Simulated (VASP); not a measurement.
# AcAs (P-6m2) in VASP: notebook

Runs on AcAs. Level: PBE. Tasks: single point, relaxation of shape and atoms at fixed volume.

Everything below comes from runs of VASP 6.6.1. Logs are shortened: lines on timing, memory, paths and dates and some standing lists are left out, and cuts for length are marked.

**1. The cell of the first run**

Symmetry: P-6m2, No. 187, hexagonal system. Conventional cell: a = 4.366 Å, b = 4.366 Å, c = 4.261 Å, α = 90.00°, β = 90.00°, γ = 120.00°. Ac (site symmetry -6m2) has 6 As at 3.30 Å and 8 Ac at 4.26 to 4.37 Å within 4.4 Å. Within 4.4 Å of As (site symmetry -6m2) lie 6 Ac at 3.30 Å and 8 As at 4.26 to 4.37 Å.

**2. Single point, PBE**

INCAR

```
PREC = Accurate
ENCUT = 520
EDIFF = 1E-7
ISMEAR = 0
SIGMA = 0.05
LREAL = False
LASPH = True
NELM = 80
ALGO = Normal
ISIF = 2
LWAVE = False
LCHARG = False
GGA = PE
NBANDS = 15
```

KPOINTS

```
regular mesh
0
Gamma
  6 6 4
```

POSCAR

```
AcAs
1.0
    4.3656898090      0.0000000000      0.0000000000
   -2.1828449045      3.7807982797      0.0000000000
    0.0000000000      0.0000000000      4.2606969594
Ac As
1 1
Direct
    0.0000000000      0.0000000000      0.0000000000
    0.6666666667      0.3333333333      0.5000000000
```

Potentials or basis: VASP PAW PBE potentials, release 64 (Ac, As).

On the command line:

```bash
$ cat potpaw_PBE.64/Ac/POTCAR potpaw_PBE.64/As/POTCAR > POTCAR
$ mpirun -np 1 vasp_std > vasp.out
```

OUTCAR:

```text
PREC = Accurate
   ENCUT = 520
   EDIFF = 1E-7
   ISMEAR = 0
   LREAL = False
   LASPH = True
   NELM = 80
   ISIF = 2
   GGA = PE

 ion  position               nearest neighbor table
   1  0.000  0.000  0.000-   2 3.30   2 3.30   2 3.30   2 3.30   2 3.30   2 3.30
   2  0.667  0.333  0.500-   1 3.30   1 3.30   1 3.30   1 3.30   1 3.30   1 3.30

  LATTYP: Found a hexagonal cell.
 ALAT       =     4.3656898090
 C/A-ratio  =     0.9759504559

  Lattice vectors:

 A1 = (   4.3656898090,   0.0000000000,   0.0000000000)
 A2 = (  -2.1828449045,   3.7807982797,   0.0000000000)
 A3 = (   0.0000000000,   0.0000000000,   4.2606969594)

Analysis of symmetry for initial positions (statically):
=====================================================================
 Subroutine PRICEL returns:
 Original cell was already a primitive cell.

 Routine SETGRP: Setting up the symmetry group for a
 hexagonal supercell.

 Subroutine GETGRP returns: Found 12 space group operations
 (whereof 12 operations were pure point group operations)
 out of a pool of 24 trial point group operations.

The static configuration has the point symmetry D_3h.

Analysis of symmetry for dynamics (positions and initial velocities):
=====================================================================
 Subroutine PRICEL returns:
 Original cell was already a primitive cell.

 Routine SETGRP: Setting up the symmetry group for a
 hexagonal supercell.

 Subroutine GETGRP returns: Found 12 space group operations
 (whereof 12 operations were pure point group operations)
 out of a pool of 24 trial point group operations.

The dynamic configuration has the point symmetry D_3h.

 Subroutine INISYM returns: Found 12 space group operations
 (whereof 12 operations are pure point group operations),
 and found     1 'primitive' translations

----------------------------------------------------------------------------------------

                                     Primitive cell

  volume of cell :      70.3262

  direct lattice vectors                    reciprocal lattice vectors
     4.365689809  0.000000000  0.000000000     0.229058876  0.132247204  0.000000000
    -2.182844905  3.780798280  0.000000000     0.000000000  0.264494407  0.000000000
     0.000000000  0.000000000  4.260696959     0.000000000  0.000000000  0.234703385

  length of vectors
     4.365689809  4.365689809  4.260696959     0.264494407  0.264494407  0.234703385

  position of ions in fractional coordinates (direct lattice)
     0.000000000  0.000000000  0.000000000
     0.666666667  0.333333333  0.500000000

  ion indices of the primitive-cell ions
   primitive index   ion index
                 1           1
                 2           2

----------------------------------------------------------------------------------------

 KPOINTS: regular mesh

Automatic generation of k-mesh.
 Grid dimensions read from file:
 generate k-points for:    6    6    4

 Generating k-lattice:

  Cartesian coordinates                     Fractional coordinates (reciprocal lattice)
     0.038176479  0.022041201  0.000000000     0.166666667  0.000000000  0.000000000
     0.000000000  0.044082401  0.000000000     0.000000000  0.166666667  0.000000000
     0.000000000  0.000000000  0.058675846     0.000000000  0.000000000  0.250000000

  Length of vectors
     0.044082401  0.044082401  0.058675846

  Shift w.r.t. Gamma in fractional coordinates (k-lattice)
     0.000000000  0.000000000  0.000000000

 Subroutine IBZKPT returns following result:
 ===========================================

 Found     21 irreducible k-points:

 Following reciprocal coordinates:
            Coordinates               Weight
  0.000000  0.000000  0.000000      1.000000
  0.166667  0.000000  0.000000      6.000000
  0.333333  0.000000  0.000000      6.000000
  0.500000 -0.000000  0.000000      3.000000
  0.166667  0.166667  0.000000      6.000000
  0.333333  0.166667  0.000000     12.000000
[... 13 lines left out ...]
  0.333333  0.166667  0.500000     12.000000
  0.333333  0.333333  0.500000      2.000000
   k-points           NKPTS =     21   k-points in BZ     NKDIM =     21   number of bands    NBANDS=     15
   number of dos      NEDOS =    301   number of ions     NIONS =      2
   total plane-waves  NPLWV =  32768
   dimension x,y,z NGX =    32 NGY =   32 NGZ =   32
   dimension x,y,z NGXF=    64 NGYF=   64 NGZF=   64
   ions per type =               1   1
   NGX,Y,Z   is equivalent  to a cutoff of  12.19, 12.19, 12.49 a.u.
   NGXF,Y,Z  is equivalent  to a cutoff of  24.37, 24.37, 24.97 a.u.
 SYSTEM =  unknown system
   PREC   = accura    normal or accurate (medium, high low for compatibility)
   ISTART =      0    job   : 0-new  1-cont  2-samecut
   ICHARG =      2    charge: 1-file 2-atom 10-const
   ISPIN  =      1    spin polarized calculation?
   LNONCOLLINEAR =      F non collinear calculations
   LSORBIT =      F    spin-orbit coupling
   LASPH  =      T    aspherical Exc in radial PAW
   ENCUT  =  520.0 eV  38.22 Ry    6.18 a.u.   8.12  8.12  7.92*2*pi/ulx,y,z
   NELM   =     80;   NELMIN=  2; NELMDL= -5     # of ELM steps
   EDIFF  = 0.1E-06   stopping-criterion for ELM
   LREAL  =      F    real-space projection
   EDIFFG = 0.1E-05   stopping-criterion for IOM
   NSW    =      0    number of steps for IOM
   IBRION =     -1    ionic relax: 0-MD 1-quasi-New 2-CG
   NFREE  =      0    steps in history (QN), initial steepest desc. (CG)
   ISIF   =      2    stress and relaxation
   ISYM   =      2    0-nonsym 1-usesym 2-fastsym
   POTIM  = 0.5000    time-step for ionic-motion
   TEBEG  =    0.0;   TEEND  =   0.0 temperature during run
   PSTRESS=    0.0 pullay stress
   NELECT =      16.0000    total number of electrons
   NUPDOWN=      -1.0000    fix difference up-down
   EMIN   =  10.00;   EMAX   =-10.00  energy-range for DOS
[... 5 lines left out ...]
     AMIX     =   0.40;   BMIX     =  1.00
     AMIX_MAG =   1.60;   BMIX_MAG =  1.00
  volume/ion in A,a.u.               =      35.16       237.29
  Fermi-wavevector in a.u.,A,eV,Ry     =   0.999407  1.888606 13.589700  0.998815
  Thomas-Fermi vector in A             =   2.131695
   LORBIT       =      0    0 simple, 1 ext, 2 COOP (PROOUT), +10 PAW based schemes
   GGA     = PE    functional components
   LHFCALC =     F    Hartree Fock is set to
   AEXX    =    0.0000 exact exchange contribution
   IVDW    =     0    specifies the selected vdW correction
   LEPSILON=     F    determine dielectric tensor
   LRPA    =     F    only Hartree local field effects (RPA)
 non-spin polarized calculation
 Gauss-broadening in eV      SIGMA  =   0.05
  energy-cutoff  :      520.00
  volume of cell :       70.33
 maximum number of plane-waves:      1912
   NGX = 17   NGY = 17   NGZ = 15

 number of electron      16.0000000 magnetization

 Free energy of the ion-electron system (eV)
  ---------------------------------------------------
  ext. energy  EPLUGINS =         0.00000000
  ---------------------------------------------------
  free energy    TOTEN  =       -11.07449663 eV

  energy without entropy =      -11.07444708  energy(sigma->0) =      -11.07447186

 E-fermi :   4.6672     XC(G=0):  -9.1791

 val. band max:        4.5791744348   @ k =   0.5000  -0.0000   0.0000
 cond. band min:       4.7403486856   @ k =   0.0000   0.0000   0.0000
 fundamental gap:      0.1611742509
 Fermi energy:         4.6671649278

 k-point     1 :       0.0000    0.0000    0.0000
  band No.  band energies     occupation
      1     -30.5652      2.00000
      2     -10.1416      2.00000
      3     -10.1416      2.00000
      4     -10.0627      2.00000
      5      -5.1171      2.00000
      6       4.0170      2.00000
      7       4.0170      2.00000
      8       4.4627      2.00000
      9       4.7403      0.03846
     10       6.1976      0.00000
     11       8.4263      0.00000
     12       8.4263      0.00000
     13       9.0498      0.00000
     14       9.0498      0.00000
     15       9.3006      0.00000

 k-point     2 :       0.1667    0.0000    0.0000
  band No.  band energies     occupation
      1     -30.5603      2.00000
      2     -10.3029      2.00000
      3     -10.1722      2.00000
      4     -10.0420      2.00000
      5      -4.8816      2.00000
      6       3.1304      2.00000
      7       4.1824      2.00000
      8       4.4052      2.00000
      9       4.8507      0.00000
     10       7.2104      0.00000
     11       7.6762      0.00000
     12       8.3539      0.00000
     13       8.8243      0.00000
     14       9.1495      0.00000
     15       9.8313      0.00000

 k-point     3 :       0.3333    0.0000    0.0000
  band No.  band energies     occupation
      1     -30.5505      2.00000
      2     -10.5931      2.00000
      3     -10.2324      2.00000
      4     -10.0001      2.00000
      5      -4.4276      2.00000
      6       2.1947      2.00000
      7       3.8705      2.00000
      8       4.4679      2.00000
      9       5.1647      0.00000
     10       7.1922      0.00000
     11       8.5248      0.00000
     12       8.6230      0.00000
     13       8.8077      0.00000
     14       9.0657      0.00000
     15       9.9995      0.00000

 k-point     4 :       0.5000   -0.0000    0.0000
  band No.  band energies     occupation
      1     -30.5455      2.00000
      2     -10.7255      2.00000
      3     -10.2620      2.00000
      4      -9.9789      2.00000
      5      -4.2038      2.00000
      6       1.8566      2.00000
      7       3.6446      2.00000
      8       4.5792      1.98718
      9       4.9261      0.00000
     10       8.3590      0.00000
     11       8.4073      0.00000
     12       8.6134      0.00000
     13       9.2433      0.00000
     14       9.2725      0.00000
     15       9.7665      0.00000
[... 253 lines left out ...]
 k-point    19 :       0.1667    0.1667    0.5000
  band No.  band energies     occupation
      1     -30.5398      2.00000
      2     -10.5005      2.00000
      3     -10.3818      2.00000
      4     -10.1891      2.00000
      5      -4.2369      2.00000
      6       2.1165      2.00000
      7       3.1780      2.00000
      8       4.1234      2.00000
      9       5.4767      0.00000
     10       7.8481      0.00000
     11       7.8498      0.00000
     12       8.9828      0.00000
     13       9.4984      0.00000
     14       9.6869      0.00000
     15      10.0587      0.00000

 k-point    20 :       0.3333    0.1667    0.5000
  band No.  band energies     occupation
      1     -30.5326      2.00000
      2     -10.5169      2.00000
      3     -10.4110      2.00000
      4     -10.2696      2.00000
      5      -4.4089      2.00000
      6       2.5273      2.00000
      7       2.6304      2.00000
      8       4.1422      2.00000
      9       5.9626      0.00000
     10       8.3140      0.00000
     11       8.6913      0.00000
     12       9.4387      0.00000
     13       9.9246      0.00000
     14       9.9719      0.00000
     15      10.1072      0.00000

 k-point    21 :       0.3333    0.3333    0.5000
  band No.  band energies     occupation
      1     -30.5303      2.00000
      2     -10.4569      2.00000
      3     -10.4055      2.00000
      4     -10.3807      2.00000
      5      -4.4571      2.00000
      6       2.1347      2.00000
      7       2.9160      2.00000
      8       4.4581      2.00000
      9       6.4214      0.00000
     10       7.7759      0.00000
     11       8.9329      0.00000
     12       9.2649      0.00000
     13       9.5759      0.00000
     14      10.0249      0.00000
     15      10.3085      0.00000

------------------------ aborting loop because EDIFF is reached ----------------------------------------

  FORCE on cell =-STRESS in cart. coord.  units (eV):
  Direction    XX          YY          ZZ          XY          YZ          ZX
  --------------------------------------------------------------------------------------
  -------------------------------------------------------------------------------------
  Total       -0.2349818     -0.2349818     -3.3892074      0.0000000      0.0000000     -0.0000000
  in kB       -5.3533754     -5.3533754    -77.2132273      0.0000000      0.0000000     -0.0000000
  external PRESSURE =     -29.3066594 kB  Pullay stress =       0.0000000 kB

 VOLUME and BASIS-vectors are now :
 -----------------------------------------------------------------------------
  energy-cutoff  :      520.00
  volume of cell :       70.33
      direct lattice vectors                 reciprocal lattice vectors
     4.365689809  0.000000000  0.000000000     0.229058876  0.132247204  0.000000000
    -2.182844905  3.780798280  0.000000000     0.000000000  0.264494407  0.000000000
     0.000000000  0.000000000  4.260696959     0.000000000  0.000000000  0.234703385

 POSITION                                       TOTAL-FORCE (eV/Angst)
 -----------------------------------------------------------------------------------
      0.00000      0.00000      0.00000         0.000000      0.000000      0.000000
      2.18284      1.26027      2.13035        -0.000000     -0.000000      0.000000
 -----------------------------------------------------------------------------------
    total drift:                               -0.000000      0.000000      0.000000

  FREE ENERGIE OF THE ION-ELECTRON SYSTEM (eV)
  ---------------------------------------------------
  free  energy   TOTEN  =       -11.0744966343 eV

  energy  without entropy=      -11.0744470813  energy(sigma->0) =      -11.07447186
```

It took 28 s on 1 thread of Intel Xeon Platinum 8488C (Sapphire Rapids), shared host; peak memory 0.19 GiB.

Results:

- Free energy: -11.0745 eV
- Pressure: -2.9 GPa
- Band gap on the k mesh: 0.16 eV (least direct gap 0.28 eV)

Stress tensor (GPa, compression positive):
```
-0.54  0.00  0.00
 0.00 -0.54  0.00
 0.00  0.00 -7.72
```

Caveat: the stress differs along the axes, from -8 to -1 GPa; spin-orbit coupling is left out, which moves the levels of the heavy elements.

**3. Single point, PBE**

This run uses another cell than the first one, of 33.50 Å³/atom.

INCAR

```
SYSTEM = AcAs
PREC = Accurate ; ENCUT = 520
EDIFF = 1E-6 ; ISMEAR = 0
SIGMA = 0.05 ; LREAL = .False.
LASPH = .True. ; NELM = 80
ALGO = Normal ; ISIF = 2
LWAVE = .False. ; LCHARG = .False.
GGA = PE ; NBANDS = 15
```

KPOINTS

```
regular mesh
0
Gamma
  10 10 8
  0 0 0
```

POSCAR

```
AcAs
1.0
    4.3880143184      0.0000000000      0.0000000000
   -2.1940071592      3.8001318719      0.0000000000
    0.0000000000      0.0000000000      4.0184992633
Ac As
1 1
Direct
    0.0000000000      0.0000000000      0.0000000000
    0.6666666667      0.3333333333      0.5000000000
```

Potentials or basis: VASP PAW PBE potentials, release 64 (Ac, As).

On the command line:

```bash
$ cat potpaw_PBE.64/Ac/POTCAR potpaw_PBE.64/As/POTCAR > POTCAR
$ mpirun -np 1 vasp_std > vasp.out
```

Wall time 78 s (1 thread of Intel Xeon Platinum 8488C (Sapphire Rapids), shared host); peak memory 0.25 GiB.

Results (log left out):

```yaml
Free_energy: -11.1962 eV
Pressure: 0.0 GPa
Band_gap_on_the_k_mesh: 0.14 eV (least direct gap 0.19 eV)
```

Levels at points of the mesh, in eV from the valence-band top:
```
           k point  band 6  band 7  band 8  band 9  band 10  band 11
(0.00, 0.00, 0.00)   -1.05   -1.05   -0.12    0.33     1.32     3.80
(0.50, 0.00, 0.00)   -3.03   -0.78   -0.32    0.14     3.74     4.03
(0.00, 0.00, 0.50)   -3.72   -0.73   -0.73    1.95     1.95     3.01
(0.50, 0.00, 0.50)   -2.38   -1.67   -1.62    1.76     3.65     4.58
```

Caveat: spin-orbit coupling is left out, which moves the levels of the heavy elements. A k mesh can miss the band edges.

(Part 1 of 2 ends here.)
